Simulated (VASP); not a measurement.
Set up this calculation in VASP 6.6.1, as the native input.

| Item | Value |
| --- | --- |
| Task | single point |
| Functional | PBEsol |
| Potentials or basis | VASP PAW PBE potentials, release 64 (Ra_sv, Cl) |
| Cutoff | 520 eV |
| k mesh | 4 × 4 × 4 |
| Occupations | gaussian, width 0.05 eV |
| Spin | no spin polarisation |
| Dipole correction | no |
| Further INCAR settings | ALGO = Normal; EDIFF = 1e-06; NBANDS = 19 |

The structure of RaCl2 lies in POSCAR:

```
RaCl2
1.0
    2.4773251161      1.4302843227      7.4898868445
   -2.4773251161      1.4302843227      7.4898868445
    0.0000000000     -2.8605686453      7.4898868445
Ra Cl
1 2
Direct
    0.0000000000      0.0000000000      0.0000000000
    0.2520000000      0.2520000000      0.2520000000
    0.7480000000      0.7480000000      0.7480000000
```

The input as run:

INCAR

```
ALGO = Normal ; EDIFF = 1E-6
ENCUT = 520 ; GGA = PS
ISIF = 2 ; ISMEAR = 0
LASPH = T ; LCHARG = F
LREAL = F ; LWAVE = F
NBANDS = 19 ; NELM = 60
PREC = Accurate ; SIGMA = 0.05
```

KPOINTS

```
k-points
0
Gamma
  4 4 4
```

Potentials or basis: VASP PAW PBE potentials, release 64 (Ra_sv, Cl).

The run is started by

```bash
$ cat potpaw_PBE.64/Ra_sv/POTCAR potpaw_PBE.64/Cl/POTCAR > POTCAR
$ mpirun -np 1 vasp_std > vasp.out
```

It gave:

The pressure is -3.3 GPa, the largest force is 1.063 eV/Å and the band gap on the k mesh is 4.40 eV.

Caveat: the cell stands under tension; the PAW data sets were made with another functional, which shifts forces and pressure a little; spin-orbit coupling is left out, which moves the levels of the heavy elements.

It took 70 s on 1 thread of AMD EPYC 9R45 96-Core Processor (Zen 5), with other jobs on the host, peak memory 0.46 GiB.
